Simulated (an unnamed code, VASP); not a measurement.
InSb: VASP beside the unnamed code

The input INCAR:

```
PREC     = Accurate       # precision mode
ENCUT    = 520            # plane-wave cutoff, eV
EDIFF    = 1E-7           # SCF threshold, eV
ISMEAR   = -1             # smearing method
SIGMA    = 0.08           # smearing width, eV
LREAL    = F              # projectors in reciprocal space
LASPH    = T              # aspherical terms in the spheres
NELM     = 80             # most SCF steps
ALGO     = Normal         # electronic algorithm
ISIF     = 2              # what is computed and relaxed
LWAVE    = F              # write WAVECAR
LCHARG   = T              # write CHGCAR
GGA      = PE             # functional
LELF     = T              # ELF
LVHAR    = T            
NBANDS   = 26             # bands
```

The input KPOINTS:

```
Automatic mesh
0
Gamma
  6 6 11
```

The input POSCAR:

```
InSb
1.0
    5.2498600000      0.0000000000      0.0000000000
    0.0000000000      5.5977600000      0.0000000000
    0.0000000000      0.0000000000      3.0630000000
In Sb
2 2
Direct
    0.0000000000      0.0000000000      0.0000000000
    0.5000000000      0.5000000000      0.0000000000
    0.5000000000      0.0000000000      0.8350000000
    0.0000000000      0.5000000000      0.1650000000
```

Input for the unnamed code:

```yaml
crystal:
  lattice:
    - [5.24986, 0.0, 0.0]
    - [0.0, 5.59776, 0.0]
    - [0.0, 0.0, 3.063]
  atoms:
    - { symbol: In, position: [0.0, 0.0, 0.0] }
    - { symbol: In, position: [0.5, 0.5, 0.0] }
    - { symbol: Sb, position: [0.5, 0.0, 0.835] }
    - { symbol: Sb, position: [0.0, 0.5, 0.165] }
kpoints:
  mp_grid: { grid: [6, 6, 11] }
  band_path:
    path:
      - [0.0, 0.0, 0.0]
      - [0.5, 0.0, 0.0]
      - [0.5, 0.5, 0.0]
      - [0.0, 0.5, 0.0]
      - [0.0, 0.0, 0.0]
      - [0.0, 0.0, 0.5]
      - [0.5, 0.0, 0.5]
      - [0.5, 0.5, 0.5]
      - [0.0, 0.5, 0.5]
    npoints: 5
scf:
  occupations: { method: fermi_dirac, width: 0.08 }
hamiltonian:
  xc: pbe
  pseudopotentials: { kind: all_electron, lapw: { basis_error: 0.001 } }
output:
  forces: true
  stress: true
  eigenvalues: true
```

Change from the starting cell: equal xx and yy strain of -2 %.

Alike in both runs: task single point; functional PBE; k mesh 6 × 6 × 11; occupations fermi-dirac, width 0.08 eV; no spin polarisation.

```csv
,VASP,unnamed code
version,VASP 6.6.1,unnamed code
potentials or method,"VASP PAW PBE potentials, release 64 (In_d, Sb), cutoff 520 eV","all-electron LAPW, scalar-relativistic"
```

```tsv
	VASP	unnamed code	unnamed code less VASP
pressure (GPa)	23.7	23.7	-0.01
traceless stress, the component that is largest in VASP (GPa)	15.36	15.40	+0.035
rms of the force components (eV/Å)	0.431	0.431	+0.0006
```

Atom by atom the forces differ by 0.001 eV/Å (rms over components). The unnamed code ran all-electron here, and VASP with PAW potentials.

Neither program's run includes spin-orbit coupling.

Run times:

|  | VASP | unnamed code |
| --- | --- | --- |
| wall time | not given | 93 s |
| run on | 1 core | 1 thread |
| processor | Intel Xeon 6975P-C (Granite Rapids) | Intel Xeon Platinum 8488C (Sapphire Rapids) |
| launch command | `mpirun -np 1 vasp_std > vasp.out` | `dft run input.yaml --threads 1 --pin off --max-ram 4096MiB --backend cpu --events-out ev --progress --plain --runs-dir out` |

Each run was timed once on a shared host, so it is rough. A run may also have computed things that aren't shown. The unnamed code was a development build.
